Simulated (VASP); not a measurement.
Set up this calculation in VASP 6.6.1, as the native input.

- Task: electric field gradients
- Functional: LDA
- Potentials or basis: VASP PAW LDA potentials, release 64 (Mg, Si)
- Cutoff: 520 eV
- k mesh: 11 × 11 × 11
- Occupations: fermi-dirac, width 0.05 eV
- Spin: no spin polarisation
- Dipole correction: no
- Further INCAR settings: ALGO = Normal; EDIFF = 1e-08; NBANDS = 11

The structure of Mg2Si lies in POSCAR:

```
Mg2Si
1.0
    0.0000000000      3.1843143014      3.1843143014
    3.1843143014      0.0000000000      3.1843143014
    3.1843143014      3.1843143014      0.0000000000
Mg Si
2 1
Direct
    0.2500000000      0.2500000000      0.2500000000
    0.7500000000      0.7500000000      0.7500000000
    0.0000000000      0.0000000000      0.0000000000
```

One way to write it, as run:

INCAR

```
ALGO = Normal
EDIFF = 1E-8
ENCUT = 520
GGA_COMPAT = False
ISIF = 2
ISMEAR = -1
LASPH = True
LCHARG = False
LEFG = True
LREAL = False
LWAVE = False
NBANDS = 11
NELM = 120
PREC = Accurate
SIGMA = 0.05
```

KPOINTS

```
k-points
0
Gamma
  11 11 11
```

Potentials or basis: VASP PAW LDA potentials, release 64 (Mg, Si).

Command:

```sh
$ cat potpaw_LDA.64/Mg/POTCAR potpaw_LDA.64/Si/POTCAR > POTCAR
$ mpirun -np 1 vasp_std > vasp.out
```

Results of the run:

The pressure is -3.0 GPa and the band gap on the k mesh is 0.23 eV (least direct gap 1.70 eV). The largest electric field gradient by atom is under 0.05 V/Å² on every atom.

Caveat: the cell stands under tension; semilocal functionals underestimate gaps, and a narrow one can read as zero; an odd mesh through Γ misses points on the zone boundary, where band edges can lie.

It took 35 s on 1 thread of Intel(R) Xeon(R) Platinum 8259CL CPU @ 2.50GHz (Skylake/Cascade Lake), on a shared host, peak memory 0.19 GiB.
